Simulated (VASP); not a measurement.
The system is BAs.

```
B As
1.0
     0.00000    2.38850    2.38850
     2.38850    0.00000    2.38850
     2.38850    2.38850    0.00000
B As
1 1
Cartesian
  0.0000 0.0000 0.0000
  1.1943 1.1943 1.1943
```

Program: VASP 6.6.1. Alike in all runs: task single point; potentials or basis VASP PAW PBE potentials, release 64 (B, As); no spin polarisation; cell as given; k mesh 4 × 4 × 4; smearing gaussian 0.01 eV.

**Question.** Order these runs on this cell by their band gap on the k mesh, lowest first.
A. level PBE; cutoff (eV) 500
B. level B3LYP; cutoff (eV) 420; grid for exact exchange (PRECFOCK) Normal; share of exact exchange 0.2
C. level HSE06; cutoff (eV) 420; grid for exact exchange (PRECFOCK) Normal; share of exact exchange 0.25; screening parameter 0.2079 1/Å

**Answer.** A (1.41 eV), C (2.11 eV), B (2.84 eV).

Caveats: all runs use coarse meshes.

A k mesh can miss the band edges.

Wall-clock times with 2 atoms in the input: PBE single point, 13 s; B3LYP single point, 87 s; HSE06 single point, 1.8 min. They ran on one MPI rank of Intel Xeon 8481C. This isn't a like-for-like benchmark. The hosts were shared, so the times are rough.
